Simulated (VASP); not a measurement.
# Ti3C2 (P6_3/mmc) in VASP: a series of runs

Ti3C2 is run at these levels: PBEsol; tasks: single point, relaxation of cell and atoms.

All numbers are computed with VASP 6.6.1; they aren't measurements. Logs are shortened: lines on timing, memory, paths and dates and some standing lists are left out, and cuts for length are marked.

### Step 1. The cell of the first run

It takes space group P6_3/mmc (No. 194, hexagonal). Conventional cell: a = 3.043 Å, b = 3.043 Å, c = 15.005 Å, α = 90.00°, β = 90.00°, γ = 120.00°. Within 3.1 Å of Ti (site symmetry -3m) lie 6 C at 2.18 Å and 12 Ti at 2.93 to 3.04 Å. Ti (site symmetry 3m) has 3 C at 2.05 Å within 2.7 Å. Within 2.7 Å of C (site symmetry 3m) lie 6 Ti at 2.05 to 2.18 Å.

### Step 2. Single point, PBEsol

Input file INCAR:

```
SYSTEM = Ti3C2
PREC = Accurate
ENCUT = 520
EDIFF = 1E-6
ISMEAR = -1
SIGMA = 0.05
LREAL = .False.
LASPH = .True.
NELM = 80
ALGO = Normal
ISIF = 2
LWAVE = .False.
LCHARG = .False.
GGA = PS
NBANDS = 55
```

Input file KPOINTS:

```
Automatic mesh
0
Gamma
  10 10 2
  0 0 0
```

Input file POSCAR:

```
Ti3C2
1.0
    3.0428259005      0.0000000000      0.0000000000
   -1.5214129503      2.6351645292      0.0000000000
    0.0000000000      0.0000000000     15.0049008768
Ti C
6 4
Direct
    0.0000000000      0.0000000000      0.5000000000
    0.0000000000      0.0000000000      0.0000000000
    0.3333333333      0.6666666667      0.6558744912
    0.6666666667      0.3333333333      0.1558744912
    0.6666666667      0.3333333333      0.3441255088
    0.3333333333      0.6666666667      0.8441255088
    0.3333333333      0.6666666667      0.0855555520
    0.6666666667      0.3333333333      0.5855555520
    0.3333333333      0.6666666667      0.4144444480
    0.6666666667      0.3333333333      0.9144444480
```

Potentials or basis: VASP PAW PBE potentials, release 64 (Ti_sv, C).

Started as:

```bash
$ cat potpaw_PBE.64/Ti_sv/POTCAR potpaw_PBE.64/C/POTCAR > POTCAR
$ mpirun -np 1 vasp_std > vasp.out
```

OUTCAR:

```text
SYSTEM = Ti3C2
   PREC = Accurate
   ENCUT = 520
   EDIFF = 1E-6
   ISMEAR = -1
   LREAL = .False.
   LASPH = .True.
   NELM = 80
   ISIF = 2
   GGA = PS

 ion  position               nearest neighbor table
   1  0.000  0.000  0.500-   8 2.18   9 2.18   8 2.18   9 2.18   8 2.18   9 2.18
   2  0.000  0.000  0.000-   7 2.18  10 2.18  10 2.18   7 2.18  10 2.18   7 2.18
   3  0.333  0.667  0.656-   8 2.05   8 2.05   8 2.05   6 2.82
   4  0.667  0.333  0.156-   7 2.05   7 2.05   7 2.05   5 2.82
   5  0.667  0.333  0.344-   9 2.05   9 2.05   9 2.05   4 2.82
   6  0.333  0.667  0.844-  10 2.05  10 2.05  10 2.05   3 2.82
   7  0.333  0.667  0.086-   4 2.05   4 2.05   4 2.05   2 2.18   2 2.18   2 2.18
   8  0.667  0.333  0.586-   3 2.05   3 2.05   3 2.05   1 2.18   1 2.18   1 2.18
   9  0.333  0.667  0.414-   5 2.05   5 2.05   5 2.05   1 2.18   1 2.18   1 2.18
  10  0.667  0.333  0.914-   6 2.05   6 2.05   6 2.05   2 2.18   2 2.18   2 2.18

  LATTYP: Found a hexagonal cell.
 ALAT       =     3.0428259005
 C/A-ratio  =     4.9312387128

  Lattice vectors:

 A1 = (   3.0428259005,   0.0000000000,   0.0000000000)
 A2 = (  -1.5214129503,   2.6351645292,   0.0000000000)
 A3 = (   0.0000000000,   0.0000000000,  15.0049008768)

Analysis of symmetry for initial positions (statically):
=====================================================================
 Subroutine PRICEL returns:
 Original cell was already a primitive cell.

 Routine SETGRP: Setting up the symmetry group for a
 hexagonal supercell.

 Subroutine GETGRP returns: Found 24 space group operations
 (whereof 12 operations were pure point group operations)
 out of a pool of 24 trial point group operations.

The static configuration has the point symmetry D_3d.
 The point group associated with its full space group is D_6h.

Analysis of symmetry for dynamics (positions and initial velocities):
=====================================================================
 Subroutine PRICEL returns:
 Original cell was already a primitive cell.

 Routine SETGRP: Setting up the symmetry group for a
 hexagonal supercell.

 Subroutine GETGRP returns: Found 24 space group operations
 (whereof 12 operations were pure point group operations)
 out of a pool of 24 trial point group operations.

The dynamic configuration has the point symmetry D_3d.
 The point group associated with its full space group is D_6h.

 Subroutine INISYM returns: Found 24 space group operations
 (whereof 12 operations are pure point group operations),
 and found     1 'primitive' translations

----------------------------------------------------------------------------------------

                                     Primitive cell

  volume of cell :     120.3145

  direct lattice vectors                    reciprocal lattice vectors
     3.042825901  0.000000000  0.000000000     0.328641872  0.189741473  0.000000000
    -1.521412950  2.635164529  0.000000000     0.000000000  0.379482946  0.000000000
     0.000000000  0.000000000 15.004900877     0.000000000  0.000000000  0.066644892

  length of vectors
     3.042825901  3.042825901 15.004900877     0.379482946  0.379482946  0.066644892

  position of ions in fractional coordinates (direct lattice)
     0.000000000  0.000000000  0.500000000
     0.000000000  0.000000000  0.000000000
     0.333333333  0.666666667  0.655874491
     0.666666667  0.333333333  0.155874491
     0.666666667  0.333333333  0.344125509
     0.333333333  0.666666667  0.844125509
     0.333333333  0.666666667  0.085555552
     0.666666667  0.333333333  0.585555552
     0.333333333  0.666666667  0.414444448
     0.666666667  0.333333333  0.914444448

  ion indices of the primitive-cell ions
   primitive index   ion index
                 1           1
                 2           2
                 3           3
                 4           4
                 5           5
                 6           6
                 7           7
                 8           8
                 9           9
                10          10

----------------------------------------------------------------------------------------

 KPOINTS: Automatic mesh

Automatic generation of k-mesh.
 Grid dimensions read from file:
 generate k-points for:   10   10    2

 Generating k-lattice:

  Cartesian coordinates                     Fractional coordinates (reciprocal lattice)
     0.032864187  0.018974147  0.000000000     0.100000000  0.000000000  0.000000000
     0.000000000  0.037948295  0.000000000     0.000000000  0.100000000  0.000000000
     0.000000000  0.000000000  0.033322446     0.000000000  0.000000000  0.500000000

  Length of vectors
     0.037948295  0.037948295  0.033322446

  Shift w.r.t. Gamma in fractional coordinates (k-lattice)
     0.000000000  0.000000000  0.000000000

 Subroutine IBZKPT returns following result:
 ===========================================

 Found     28 irreducible k-points:

 Following reciprocal coordinates:
            Coordinates               Weight
  0.000000  0.000000  0.000000      1.000000
  0.100000  0.000000  0.000000      6.000000
  0.200000  0.000000  0.000000      6.000000
  0.300000  0.000000  0.000000      6.000000
  0.400000 -0.000000  0.000000      6.000000
  0.500000  0.000000  0.000000      3.000000
[... 16 lines left out ...]
  0.300000  0.100000  0.500000     12.000000
  0.400000  0.100000  0.500000     12.000000
 [... further k-points ...]
   k-points           NKPTS =     28   k-points in BZ     NKDIM =     28   number of bands    NBANDS=     55
   number of dos      NEDOS =    301   number of ions     NIONS =     10
   total plane-waves  NPLWV =  64512
   dimension x,y,z NGX =    24 NGY =   24 NGZ =  112
   dimension x,y,z NGXF=    48 NGYF=   48 NGZF=  224
   ions per type =               6   4
   NGX,Y,Z   is equivalent  to a cutoff of  13.11, 13.11, 12.41 a.u.
   NGXF,Y,Z  is equivalent  to a cutoff of  26.22, 26.22, 24.82 a.u.
 SYSTEM =  Ti3C2
   PREC   = accura    normal or accurate (medium, high low for compatibility)
   ISTART =      0    job   : 0-new  1-cont  2-samecut
   ICHARG =      2    charge: 1-file 2-atom 10-const
   ISPIN  =      1    spin polarized calculation?
   LNONCOLLINEAR =      F non collinear calculations
   LSORBIT =      F    spin-orbit coupling
   LASPH  =      T    aspherical Exc in radial PAW
   ENCUT  =  520.0 eV  38.22 Ry    6.18 a.u.   5.66  5.66 27.90*2*pi/ulx,y,z
   NELM   =     80;   NELMIN=  2; NELMDL= -5     # of ELM steps
   EDIFF  = 0.1E-05   stopping-criterion for ELM
   LREAL  =      F    real-space projection
   EDIFFG = 0.1E-04   stopping-criterion for IOM
   NSW    =      0    number of steps for IOM
   IBRION =     -1    ionic relax: 0-MD 1-quasi-New 2-CG
   NFREE  =      0    steps in history (QN), initial steepest desc. (CG)
   ISIF   =      2    stress and relaxation
   ISYM   =      2    0-nonsym 1-usesym 2-fastsym
   POTIM  = 0.5000    time-step for ionic-motion
   TEBEG  =    0.0;   TEEND  =   0.0 temperature during run
   PSTRESS=    0.0 pullay stress
   NELECT =      88.0000    total number of electrons
   NUPDOWN=      -1.0000    fix difference up-down
   EMIN   =  10.00;   EMAX   =-10.00  energy-range for DOS
   EFERMI =   0.00;   METHOD = LEGACY
   ISMEAR =    -1;   SIGMA  =   0.05  broadening in eV -4-tet -1-fermi 0-gaus
   EFERMI_NEDOS =   21; number of points for ismear=-14 and -15
   IALGO  =     38    algorithm
   IMIX   =      4    mixing-type and parameters
     AMIX     =   0.40;   BMIX     =  1.00
     AMIX_MAG =   1.60;   BMIX_MAG =  1.00
  volume/ion in A,a.u.               =      12.03        81.19
  Fermi-wavevector in a.u.,A,eV,Ry     =   1.475015  2.787374 29.601772  2.175669
  Thomas-Fermi vector in A             =   2.589716
   LORBIT       =      0    0 simple, 1 ext, 2 COOP (PROOUT), +10 PAW based schemes
   GGA     = PS    functional components
   LHFCALC =     F    Hartree Fock is set to
   AEXX    =    0.0000 exact exchange contribution
   IVDW    =     0    specifies the selected vdW correction
   LEPSILON=     F    determine dielectric tensor
   LRPA    =     F    only Hartree local field effects (RPA)
 non-spin polarized calculation
  energy-cutoff  :      520.00
  volume of cell :      120.31
 maximum number of plane-waves:      3266
 NGX is ok and might be reduce to    24

 number of electron      87.9999992 magnetization

 Free energy of the ion-electron system (eV)
  ---------------------------------------------------
  ext. energy  EPLUGINS =         0.00000000
  ---------------------------------------------------
  free energy    TOTEN  =       -96.24127868 eV

  energy without entropy =      -96.21970316  energy(sigma->0) =      -96.23049092

 E-fermi :   8.7742     XC(G=0): -12.1755

 val. band max:        8.7536319825   @ k =   0.3000   0.2000   0.0000
 cond. band min:       8.7980517471   @ k =   0.2000   0.2000   0.0000
 fundamental gap:      0.0444197646
 Fermi energy:         8.7742222353

 k-point     1 :       0.0000    0.0000    0.0000
  band No.  band energies     occupation
      1     -47.8993      2.00000
      2     -47.8894      2.00000
      3     -47.8715      2.00000
      4     -47.8598      2.00000
      5     -47.6807      2.00000
      6     -47.6790      2.00000
[... 47 lines left out ...]
     54      10.4558      0.00000
     55      10.5599      0.00000

 k-point     2 :       0.1000    0.0000    0.0000
  band No.  band energies     occupation
      1     -47.8934      2.00000
      2     -47.8843      2.00000
      3     -47.8656      2.00000
      4     -47.8549      2.00000
      5     -47.6764      2.00000
      6     -47.6749      2.00000
[... 47 lines left out ...]
     54      10.3731      0.00000
     55      10.6681      0.00000
[... 1216 lines left out ...]
     54      11.2560      0.00000
     55      11.5005      0.00000

 k-point    24 :       0.4000    0.1000    0.5000
  band No.  band energies     occupation
      1     -47.8365      2.00000
      2     -47.8365      2.00000
      3     -47.8081      2.00000
      4     -47.8081      2.00000
      5     -47.6354      2.00000
      6     -47.6354      2.00000
[... 47 lines left out ...]
     54      11.5515      0.00000
     55      11.7382      0.00000

 [... further k-points ...]

------------------------ aborting loop because EDIFF is reached ----------------------------------------

  FORCE on cell =-STRESS in cart. coord.  units (eV):
  Direction    XX          YY          ZZ          XY          YZ          ZX
  --------------------------------------------------------------------------------------
  -------------------------------------------------------------------------------------
  Total        0.1348838      0.1348838      0.1123105     -0.0000000      0.0000000     -0.0000000
  in kB        1.7961900      1.7961900      1.4955909     -0.0000000      0.0000000     -0.0000000
  external PRESSURE =       1.6959903 kB  Pullay stress =       0.0000000 kB

 VOLUME and BASIS-vectors are now :
 -----------------------------------------------------------------------------
  energy-cutoff  :      520.00
  volume of cell :      120.31
      direct lattice vectors                 reciprocal lattice vectors
     3.042825901  0.000000000  0.000000000     0.328641872  0.189741473  0.000000000
    -1.521412950  2.635164529  0.000000000     0.000000000  0.379482946  0.000000000
     0.000000000  0.000000000 15.004900877     0.000000000  0.000000000  0.066644892

 POSITION                                       TOTAL-FORCE (eV/Angst)
 -----------------------------------------------------------------------------------
      0.00000      0.00000      7.50245        -0.000000     -0.000000      0.000000
      0.00000      0.00000      0.00000        -0.000000     -0.000000      0.000000
     -0.00000      1.75678      9.84133        -0.000000     -0.000000      0.023310
      1.52141      0.87839      2.33888         0.000000     -0.000000      0.023310
      1.52141      0.87839      5.16357         0.000000     -0.000000     -0.023310
     -0.00000      1.75678     12.66602        -0.000000     -0.000000     -0.023310
     -0.00000      1.75678      1.28375        -0.000000     -0.000000     -0.002997
      1.52141      0.87839      8.78620        -0.000000      0.000000     -0.002997
     -0.00000      1.75678      6.21870        -0.000000     -0.000000      0.002997
      1.52141      0.87839     13.72115         0.000000      0.000000      0.002997
 -----------------------------------------------------------------------------------
    total drift:                               -0.000000      0.000000     -0.000000

  FREE ENERGIE OF THE ION-ELECTRON SYSTEM (eV)
  ---------------------------------------------------
  free  energy   TOTEN  =       -96.2412786812 eV

  energy  without entropy=      -96.2197031601  energy(sigma->0) =      -96.23049092
```

Run time: 99 s. Hardware: 1 thread of Intel Xeon 6975P-C (Granite Rapids), shared host; peak memory 0.31 GiB.

Results:

```yaml
Free_energy: -96.2413 eV
Pressure: 0.2 GPa
Largest_force: 0.023 eV/Å
Band_gap_on_the_k_mesh: zero (bands 44 and 45 overlap by 0.57 eV)
```

Forces on the atoms (eV/Å):
```
Ti   0.000  0.000  0.000
Ti   0.000  0.000  0.000
Ti   0.000  0.000  0.023
Ti   0.000  0.000  0.023
Ti   0.000  0.000 -0.023
Ti   0.000  0.000 -0.023
C    0.000  0.000 -0.003
C    0.000  0.000 -0.003
C    0.000  0.000  0.003
C    0.000  0.000  0.003
```

Caveat: the PAW data sets were made with another functional, which shifts forces and pressure a little.

### Step 3. Single point, PBEsol

This run uses another cell than the first one, of 12.31 Å³/atom.

Input file INCAR:

```
PREC = Accurate
ENCUT = 520
EDIFF = 1E-7
ISMEAR = -1
SIGMA = 0.05
LREAL = False
LASPH = True
NELM = 100
ALGO = Normal
ISIF = 2
LWAVE = False
LCHARG = False
GGA = PS
NBANDS = 55
```

Input file KPOINTS:

```
regular mesh
0
Gamma
  10 10 2
```

Input file POSCAR:

```
Ti3C2
1.0
    3.0666049652      0.0000000000      0.0000000000
   -1.5333024826      2.6557578032      0.0000000000
    0.0000000000      0.0000000000     15.1171500700
Ti C
6 4
Direct
    0.0000000000      0.0000000000      0.5000000000
    0.0000000000      0.0000000000      0.0000000000
    0.3333333333      0.6666666667      0.6561222900
    0.6666666667      0.3333333333      0.1561222900
    0.6666666667      0.3333333333      0.3438777100
    0.3333333333      0.6666666667      0.8438777100
    0.3333333333      0.6666666667      0.0858962400
    0.6666666667      0.3333333333      0.5858962400
    0.3333333333      0.6666666667      0.4141037600
    0.6666666667      0.3333333333      0.9141037600
```

Potentials or basis: VASP PAW PBE potentials, release 64 (Ti_sv, C).

Started as:

```bash
$ cat potpaw_PBE.64/Ti_sv/POTCAR potpaw_PBE.64/C/POTCAR > POTCAR
$ mpirun -np 1 vasp_std > vasp.out
```

Wall time 1.8 min (1 thread of Intel Xeon 6975P-C (Granite Rapids), shared host); peak memory 0.3 GiB.

The run converged. Its results:

```
Free energy            : -96.2005 eV
Pressure               : -4.6 GPa
Largest force          : 0.304 eV/Å
Band gap on the k mesh : zero (bands 44 and 45 overlap by 0.56 eV)
```

Forces on the atoms (eV/Å):
```
Ti   0.000  0.000  0.000
Ti   0.000  0.000  0.000
Ti   0.000  0.000 -0.304
Ti   0.000  0.000 -0.304
Ti   0.000  0.000  0.304
Ti   0.000  0.000  0.304
C    0.000  0.000 -0.008
C    0.000  0.000 -0.008
C    0.000  0.000  0.008
C    0.000  0.000  0.008
```

Stress tensor (GPa, compression positive):
```
-4.69  0.00  0.00
 0.00 -4.69  0.00
 0.00  0.00 -4.50
```

Levels at points of the mesh, in eV from the Fermi level:
| k point | band 42 | band 43 | band 44 | band 45 | band 46 | band 47 |
| --- | --- | --- | --- | --- | --- | --- |
| (0.00, 0.00, 0.00) | -1.69 | 0.21 | 0.36 | 0.36 | 0.48 | 0.49 |
| (0.50, 0.00, 0.00) | -1.69 | -1.12 | -1.11 | 0.30 | 0.57 | 1.84 |
| (0.00, 0.00, 0.50) | -1.81 | 0.34 | 0.34 | 0.42 | 0.42 | 0.42 |
| (0.50, 0.00, 0.50) | -1.81 | -1.11 | -1.11 | 0.43 | 0.43 | 1.98 |

Caveat: the cell stands under tension; the PAW data sets were made with another functional, which shifts forces and pressure a little.

### Step 4. Relaxation of cell and atoms, PBEsol

This run uses another cell than the first one, of 12.31 Å³/atom.

Input file INCAR:

```
  ALGO = Normal
  EDIFF = 1E-6
  EDIFFG = -0.01
  ENCUT = 600
  GGA = PS
  IBRION = 2
  ISIF = 3
  ISMEAR = -1
  LASPH = T
  LCHARG = F
  LREAL = F
  LWAVE = F
  NELM = 80
  NSW = 60
  PREC = Accurate
  SIGMA = 0.05
```

Input file KPOINTS:

```
k-points
0
Gamma
  10 10 2
```

POSCAR is that of step 3.

Started as:

```bash
$ cat potpaw_PBE.64/Ti_sv/POTCAR potpaw_PBE.64/C/POTCAR > POTCAR
$ mpirun -np 1 vasp_std > vasp.out
```

Run time: 8.3 min. Hardware: 1 thread of Intel Xeon 6975P-C (Granite Rapids), shared host; peak memory 0.36 GiB.

Results (log left out):

| Property | Result |
| --- | --- |
| Free energy | -96.2456 eV |
| Relaxed volume | 12.03 Å³/atom |
| Relaxed cell | a = 3.043 Å, b = 3.043 Å, c = 15.001 Å, α = 90.00°, β = 90.00°, γ = 120.00° |
| Space group after relaxing (to 0.1 Å) | P6_3/mmc (No. 194) |
| Energy gained by relaxing | 4.3 meV/atom |
| Ionic steps | 6 |
| Pressure after relaxing | 0.0 GPa |
| Largest force after relaxing | 0.010 eV/Å |
| Band gap on the k mesh | zero (bands 44 and 45 overlap by 0.57 eV) |

Forces on the atoms (eV/Å):
```
Ti   0.000  0.000  0.000
Ti   0.000  0.000  0.000
Ti   0.000  0.000  0.010
Ti   0.000  0.000  0.010
Ti   0.000  0.000 -0.010
Ti   0.000  0.000 -0.010
C    0.000  0.000  0.004
C    0.000  0.000  0.004
C    0.000  0.000 -0.004
C    0.000  0.000 -0.004
```

Step by step:
| step | energy change (eV) | largest force (eV/Å) | pressure (GPa) | volume (Å³) |
| --- | --- | --- | --- | --- |
| 1 | 0.0000 | 0.3034 | -4.69 | 123.12 |
| 2 | 0.0564 | 0.6943 | 7.61 | 116.81 |
| 3 | -0.0419 | 0.1037 | -0.16 | 120.57 |
| 4 | -0.0419 | 0.1065 | -0.08 | 120.52 |
| 5 | -0.0434 | 0.0118 | 0.04 | 120.30 |
| 6 | -0.0434 | 0.0098 | 0.05 | 120.29 |

Final structure:
```
CELL_PARAMETERS angstrom
3.04292 0.00000 0.00000
-1.52146 2.63524 0.00000
0.00000 0.00000 15.00081
ATOMIC_POSITIONS crystal
Ti 0.00000 0.00000 0.50000
Ti 0.00000 0.00000 0.00000
Ti 0.33333 0.66667 0.65595
Ti 0.66667 0.33333 0.15595
Ti 0.66667 0.33333 0.34405
Ti 0.33333 0.66667 0.84405
C 0.33333 0.66667 0.08557
C 0.66667 0.33333 0.58557
C 0.33333 0.66667 0.41443
C 0.66667 0.33333 0.91443
```

Levels at points of the mesh, in eV from the Fermi level:
| k point | band 41 | band 42 | band 43 | band 44 | band 45 | band 46 | band 47 | band 48 |
| --- | --- | --- | --- | --- | --- | --- | --- | --- |
| (0.00, 0.00, 0.00) | -1.80 | -1.71 | 0.22 | 0.36 | 0.36 | 0.50 | 0.50 | 0.51 |
| (0.50, 0.00, 0.00) | -1.86 | -1.75 | -1.14 | -1.12 | 0.33 | 0.62 | 1.88 | 2.11 |
| (0.00, 0.00, 0.50) | -1.84 | -1.84 | 0.36 | 0.36 | 0.42 | 0.42 | 0.42 | 0.42 |
| (0.50, 0.00, 0.50) | -1.87 | -1.87 | -1.13 | -1.13 | 0.47 | 0.47 | 2.03 | 2.03 |

Caveat: the PAW data sets were made with another functional, which shifts forces and pressure a little.

### Step 5. The runs side by side

```csv
task,cell,cutoff (eV),gap on the mesh (eV),pressure (GPa),largest force (eV/Å)
single point,"a = 3.043, b = 3.043, c = 15.005 Å, angles 90.0, 90.0, 120.0°, 10 atoms, atomic positions A",520,none,0.2,0.02
single point,"a = 3.067, b = 3.067, c = 15.117 Å, angles 90.0, 90.0, 120.0°, 10 atoms, atomic positions B",520,none,-4.6,0.30
relaxation of cell and atoms,"relaxed from a = 3.067, b = 3.067, c = 15.117 Å, angles 90.0, 90.0, 120.0°, 10 atoms, atomic positions B",600,none,0.0,0.01
```

Alike in all rows: level PBEsol; potentials or basis VASP PAW PBE potentials, release 64 (Ti_sv, C); no spin polarisation; k mesh 10 × 10 × 2; smearing fermi-dirac 0.05 eV.

Caveats: the PAW data sets were made with another functional, which shifts forces and pressure a little; the cell stands under tension (at least some runs).

Total energies depend on the potentials used, so only differences within one code and one set of settings carry meaning.

The gap in the log of VASP goes by the Fermi energy; the results here count the filled bands.